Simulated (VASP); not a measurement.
# GaAs (I4/mmm) in VASP: notebook

GaAs is run at these levels: PBEsol, PBE; tasks: vibrations by perturbation theory, elastic constants.

All numbers are computed with VASP 6.6.1; they aren't measurements. Logs are shortened: lines on timing, memory, paths and dates and some standing lists are left out, and cuts for length are marked.

## 1. The cell of the first run

Symmetry: I4/mmm, No. 139, tetragonal system. The conventional cell has a = 3.762 Å, b = 3.762 Å, c = 6.052 Å, α = 90.00°, β = 90.00°, γ = 90.00°. Within 3.5 Å of Ga (site symmetry 4/mmm) lie 6 As at 2.66 to 3.03 Å. Within 3.5 Å of As (site symmetry 4/mmm) lie 6 Ga at 2.66 to 3.03 Å.

## 2. Vibrations by perturbation theory, PBEsol

INCAR

```
SYSTEM = GaAs
ALGO     = Normal         ! electronic algorithm
EDIFF    = 1E-8           ! SCF threshold, eV
ENCUT    = 520            ! plane-wave cutoff, eV
GGA      = PS             ! functional
IBRION   = 8              ! ionic algorithm
ISIF     = 2              ! what is computed and relaxed
ISMEAR   = -1             ! smearing method
LASPH    = .True.         ! aspherical terms in the spheres
LCHARG   = .False.        ! write CHGCAR
LREAL    = .False.        ! projectors in reciprocal space
LWAVE    = .False.        ! write WAVECAR
NBANDS   = 16             ! bands
NELM     = 60             ! most SCF steps
NSW      = 1              ! ionic steps
PREC     = Accurate       ! precision mode
SIGMA    = 0.05           ! smearing width, eV
```

KPOINTS

```
k-points
0
Gamma
  10 10 10
  0 0 0
```

POSCAR

```
GaAs
1.0
   -1.8807739600      1.8807739600      3.0258508800
    1.8807739600     -1.8807739600      3.0258508800
    1.8807739600      1.8807739600     -3.0258508800
Ga As
1 1
Direct
    0.0000000000      0.0000000000      0.0000000000
    0.5000000000      0.5000000000      0.0000000000
```

Potentials or basis: VASP PAW PBE potentials, release 64 (Ga_d, As).

The run is started by

```
$ cat potpaw_PBE.64/Ga_d/POTCAR potpaw_PBE.64/As/POTCAR > POTCAR
$ mpirun -np 1 vasp_std > vasp.out
```

OUTCAR:

```text
SYSTEM = GaAs
   EDIFF = 1E-8
   ENCUT = 520
   GGA = PS
   IBRION = 8
   ISIF = 2
   ISMEAR = -1
   LASPH = .True.
   LREAL = .False.
   NELM = 60
   NSW = 1
   PREC = Accurate

 ion  position               nearest neighbor table
   1  0.000  0.000  0.000-   2 2.66   2 2.66   2 2.66   2 2.66
   2  0.500  0.500  0.000-   1 2.66   1 2.66   1 2.66   1 2.66

  LATTYP: Found a body centered tetragonal cell.
 ALAT       =     3.7615479200
 C/A-ratio  =     1.6088328233

  Lattice vectors:

 A1 = (  -1.8807739600,   1.8807739600,   3.0258508800)
 A2 = (   1.8807739600,  -1.8807739600,   3.0258508800)
 A3 = (   1.8807739600,   1.8807739600,  -3.0258508800)

Analysis of symmetry for initial positions (statically):
=====================================================================
 Subroutine PRICEL returns:
 Original cell was already a primitive cell.

 Routine SETGRP: Setting up the symmetry group for a
 body centered tetragonal supercell.

 Subroutine GETGRP returns: Found 16 space group operations
 (whereof 16 operations were pure point group operations)
 out of a pool of 16 trial point group operations.

The static configuration has the point symmetry D_4h.

Analysis of symmetry for dynamics (positions and initial velocities):
=====================================================================
 Subroutine PRICEL returns:
 Original cell was already a primitive cell.

 Routine SETGRP: Setting up the symmetry group for a
 body centered tetragonal supercell.

 Subroutine GETGRP returns: Found 16 space group operations
 (whereof 16 operations were pure point group operations)
 out of a pool of 16 trial point group operations.

The dynamic configuration has the point symmetry D_4h.

 Subroutine INISYM returns: Found 16 space group operations
 (whereof 16 operations are pure point group operations),
 and found     1 'primitive' translations

----------------------------------------------------------------------------------------

                                     Primitive cell

  volume of cell :      42.8135

  direct lattice vectors                    reciprocal lattice vectors
    -1.880773960  1.880773960  3.025850880     0.000000000  0.265848002  0.165242776
     1.880773960 -1.880773960  3.025850880     0.265848002  0.000000000  0.165242776
     1.880773960  1.880773960 -3.025850880     0.265848002  0.265848002  0.000000000

  length of vectors
     4.028696430  4.028696430  4.028696430     0.313018107  0.313018107  0.375965850

  position of ions in fractional coordinates (direct lattice)
     0.000000000  0.000000000  0.000000000
     0.500000000  0.500000000  0.000000000

  ion indices of the primitive-cell ions
   primitive index   ion index
                 1           1
                 2           2

----------------------------------------------------------------------------------------

 KPOINTS: k-points

Automatic generation of k-mesh.
 Grid dimensions read from file:
 generate k-points for:   10   10   10

 Generating k-lattice:

  Cartesian coordinates                     Fractional coordinates (reciprocal lattice)
     0.000000000  0.026584800  0.016524278     0.100000000  0.000000000  0.000000000
     0.026584800  0.000000000  0.016524278     0.000000000  0.100000000  0.000000000
     0.026584800  0.026584800  0.000000000     0.000000000  0.000000000  0.100000000

[... 76 lines left out ...]
     AMIX_MAG =   1.60;   BMIX_MAG =  1.00
  volume/ion in A,a.u.               =      21.41       144.46
  Fermi-wavevector in a.u.,A,eV,Ry     =   1.226419  2.317595 20.464561  1.504103
  Thomas-Fermi vector in A             =   2.361420
   LORBIT       =      0    0 simple, 1 ext, 2 COOP (PROOUT), +10 PAW based schemes
   GGA     = PS    functional components
   LHFCALC =     F    Hartree Fock is set to
   AEXX    =    0.0000 exact exchange contribution
   IVDW    =     0    specifies the selected vdW correction
   LEPSILON=     F    determine dielectric tensor
   LRPA    =     F    only Hartree local field effects (RPA)
 non-spin polarized calculation
  energy-cutoff  :      520.00
  volume of cell :       42.81
 maximum number of plane-waves:      1175
 NGX is ok and might be reduce to    30
   NGX = 15   NGY = 15   NGZ = 15

--------------------------------------- Ionic step        1  -------------------------------------------

 number of electron      18.0000010 magnetization

 Free energy of the ion-electron system (eV)
  ---------------------------------------------------
  ext. energy  EPLUGINS =         0.00000000
  ---------------------------------------------------
  free energy    TOTEN  =        -8.34173088 eV

  energy without entropy =       -8.33339315  energy(sigma->0) =       -8.33756201

 E-fermi :   4.2006     XC(G=0): -10.3119

 val. band max:        4.1739283086   @ k =  -0.4000   0.4000   0.4000
 cond. band min:       4.2131998989   @ k =   0.2000   0.1000   0.1000
 fundamental gap:      0.0392715903
 Fermi energy:         4.2006062950

 k-point     1 :       0.0000    0.0000    0.0000
  band No.  band energies     occupation
      1     -10.4957      2.00000
      2     -10.4508      2.00000
      3     -10.4429      2.00000
      4     -10.4403      2.00000
      5     -10.4403      2.00000
      6      -8.2875      2.00000
[... 433 lines left out ...]
      3     -10.4464      2.00000
      4     -10.4284      2.00000
      5     -10.4009      2.00000
      6      -5.6428      2.00000
[... 8 lines left out ...]
     15      15.2025      0.00000
     16      17.0665      0.00000

 [... further k-points ...]

------------------------ aborting loop because EDIFF is reached ----------------------------------------

  FORCE on cell =-STRESS in cart. coord.  units (eV):
  Direction    XX          YY          ZZ          XY          YZ          ZX
  --------------------------------------------------------------------------------------
  -------------------------------------------------------------------------------------
  Total       -1.2551450     -1.2551450     -2.6199888      0.0000000      0.0000000      0.0000000
  in kB      -46.9703472    -46.9703472    -98.0458668      0.0000000      0.0000000      0.0000000
  external PRESSURE =     -63.9955204 kB  Pullay stress =       0.0000000 kB

 VOLUME and BASIS-vectors are now :
 -----------------------------------------------------------------------------
  energy-cutoff  :      520.00
  volume of cell :       42.81
      direct lattice vectors                 reciprocal lattice vectors
    -1.880773960  1.880773960  3.025850880     0.000000000  0.265848002  0.165242776
     1.880773960 -1.880773960  3.025850880     0.265848002  0.000000000  0.165242776
     1.880773960  1.880773960 -3.025850880     0.265848002  0.265848002  0.000000000

 POSITION                                       TOTAL-FORCE (eV/Angst)
 -----------------------------------------------------------------------------------
      0.00000      0.00000      0.00000         0.000000      0.000000     -0.000000
      0.00000      0.00000      3.02585        -0.000000     -0.000000      0.000000
 -----------------------------------------------------------------------------------
    total drift:                               -0.000000      0.000000      0.000000

  FREE ENERGIE OF THE ION-ELECTRON SYSTEM (eV)
  ---------------------------------------------------
  free  energy   TOTEN  =        -8.3417308791 eV

  energy  without entropy=       -8.3333931507  energy(sigma->0) =       -8.33756201

[... ionic steps 2 to 3 ...]

--------------------------------------- Ionic step        4  -------------------------------------------

------------------------ aborting loop because EDIFF is reached ----------------------------------------
[... 11 lines left out ...]
[... ionic steps 8 to 8 ...]

--------------------------------------- Ionic step        9  -------------------------------------------

 Free energy of the ion-electron system (eV)
  ---------------------------------------------------
  ---------------------------------------------------
  free energy    TOTEN  =        -0.04245289 eV

  energy without entropy =       -0.04245289

------------------------ aborting loop because EDIFF is reached ----------------------------------------

 INTERNAL STRAIN TENSOR  FOR ION    2  DIRECTION 3   (eV/Angst):
 -----------------------------------------------------------------------------
     0.00051  0.00000  0.00000
     0.00000  0.00051  0.00000
     0.00000  0.00000 -0.00255

 INTERNAL STRAIN TENSOR FOR ION    2 for displacements in x,y,z  (eV/Angst):
          X           Y           Z          XY          YZ          ZX
  --------------------------------------------------------------------------------
  x     0.00000     0.00000     0.00000     0.00000     0.00000     0.00000
  y     0.00000     0.00000     0.00000     0.00000     0.00000     0.00000
  z     0.00000     0.00000     0.00000     0.00000     0.00000     0.00000

 SECOND DERIVATIVES (NOT SYMMETRIZED)
 ------------------------------------
               1X          1Y          1Z          2X          2Y          2Z
  1X    -2.232560    0.000000    0.000000    2.232560    0.000000    0.000000
  1Y     0.000000   -2.232560    0.000000    0.000000    2.232560    0.000000
  1Z     0.000000    0.000000    2.207716    0.000000   -0.000000   -2.207716
  2X     2.198806    0.000000    0.000000   -2.198806    0.000000    0.000000
  2Y     0.000000    2.198806    0.000000    0.000000   -2.198806    0.000000
  2Z     0.000000   -0.000000   -2.215334    0.000000    0.000000    2.215334

 Eigenvectors and eigenvalues of the dynamical matrix
 ----------------------------------------------------

   1 f  =    3.872809 THz    24.333578 2PiTHz  129.183012 cm-1    16.016645 meV
             X         Y         Z           dx          dy          dz
      0.000000  0.000000  0.000000     0.722339    0.000000   -0.000000
      0.000000  0.000000  3.025851    -0.691539   -0.000000    0.000000
[... 21 lines left out ...]
   6 f/i=    3.868498 THz    24.306488 2PiTHz  129.039195 cm-1    15.998814 meV
             X         Y         Z           dx          dy          dz
      0.000000  0.000000  0.000000     0.000000    0.000000    0.719105
      0.000000  0.000000  3.025851     0.000000    0.000000   -0.694902

--------------------------------------------------------------------------------------------------------

 ELASTIC MODULI CONTR FROM IONIC RELAXATION (kBar)
 Direction    XX          YY          ZZ          XY          YZ          ZX
 --------------------------------------------------------------------------------
 XX           0.0000      0.0000      0.0000      0.0000      0.0000      0.0000
 YY           0.0000      0.0000      0.0000      0.0000      0.0000      0.0000
 ZZ           0.0000      0.0000      0.0000      0.0000      0.0000      0.0000
 XY           0.0000      0.0000      0.0000      0.0000      0.0000      0.0000
 YZ           0.0000      0.0000      0.0000      0.0000      0.0000      0.0000
 ZX           0.0000      0.0000      0.0000      0.0000      0.0000      0.0000
 --------------------------------------------------------------------------------
```

It took 13 min on 1 thread of Intel Xeon Platinum 8259CL at 2.50GHz (Skylake/Cascade Lake), shared host; peak memory 0.51 GiB.

What came out:

| Property | Result |
| --- | --- |
| Highest phonon frequency at Γ, LO-TO splitting left out | 129 cm⁻¹ |
| Most unstable mode | 129i cm⁻¹ |

Phonon frequencies in cm⁻¹ (negative: imaginary):
| q point | frequencies |
| --- | --- |
| (0.000, 0.000, 0.000) | -129 0 0 0 129 129 |

Caveat: the cell stands under pressure or tension, which shifts response properties; some modes are imaginary; the PAW data sets were made with another functional, which shifts forces and pressure a little.

## 3. Elastic constants, PBE

INCAR

```
  PREC = Accurate
  ENCUT = 600
  EDIFF = 1E-8
  ISMEAR = -1
  SIGMA = 0.05
  LREAL = F
  LASPH = T
  NELM = 100
  ALGO = Normal
  ISIF = 3
  LWAVE = F
  LCHARG = F
  GGA = PE
  NBANDS = 16
  IBRION = 6
  NFREE = 2
  POTIM = 0.015
  NSW = 1
```

KPOINTS

```
regular mesh
0
Gamma
  8 8 8
```

POSCAR is that of step 2.

Potentials or basis: VASP PAW PBE potentials, release 64 (Ga_d, As).

The run is started by

```
$ cat potpaw_PBE.64/Ga_d/POTCAR potpaw_PBE.64/As/POTCAR > POTCAR
$ mpirun -np 1 vasp_std > vasp.out
```

Run time: 16 min. Hardware: 1 thread of Intel Xeon Platinum 8259CL at 2.50GHz (Skylake/Cascade Lake), shared host; peak memory 0.36 GiB.

The run converged. Its results:

| Property | Result |
| --- | --- |
| Voigt bulk modulus | 51 GPa |
| Highest phonon frequency at Γ, LO-TO splitting left out | 151 cm⁻¹ |
| Most unstable mode | 113i cm⁻¹ |

Phonon frequencies in cm⁻¹ (negative: imaginary):
| q point | frequencies |
| --- | --- |
| (0.000, 0.000, 0.000) | -113 0 0 0 151 151 |

Elastic tensor in Voigt notation (GPa, in the Cartesian axes of the cell as first typed):
```
119  64  17   0   0   0
 64 119  17   0   0   0
 17  17  28   0   0   0
  0   0   0   9   0   0
  0   0   0   0   9   0
  0   0   0   0   0  75
```

Clamped-ion elastic tensor (GPa):
```
119  64  17   0   0   0
 64 119  17   0   0   0
 17  17  28   0   0   0
  0   0   0   9   0   0
  0   0   0   0   9   0
  0   0   0   0   0  75
```

Pressure term: the pressures along x, y and z are −0.81, −0.81 and −7.8 GPa, from OUTCAR's first "in kB" line. That line isn't among those quoted here. By the convention of its IBRION = 6 tables, VASP leaves the pressure out of the nine constants of the upper-left block (C11, C12, …, C33). The slopes of stress against strain, which give the moduli and decide stability, include it. So each of those nine had the mean of the pressures along its two axes added, and the others, such as C44, are unchanged. For a stress that isn't hydrostatic this is approximate, and the constants may still be off by about 7 GPa. That makes C11 119 GPa in place of 120, and the Voigt bulk modulus 51 GPa in place of 54.

Caveat: the cell is under stress, which shifts elastic constants; some modes are imaginary.
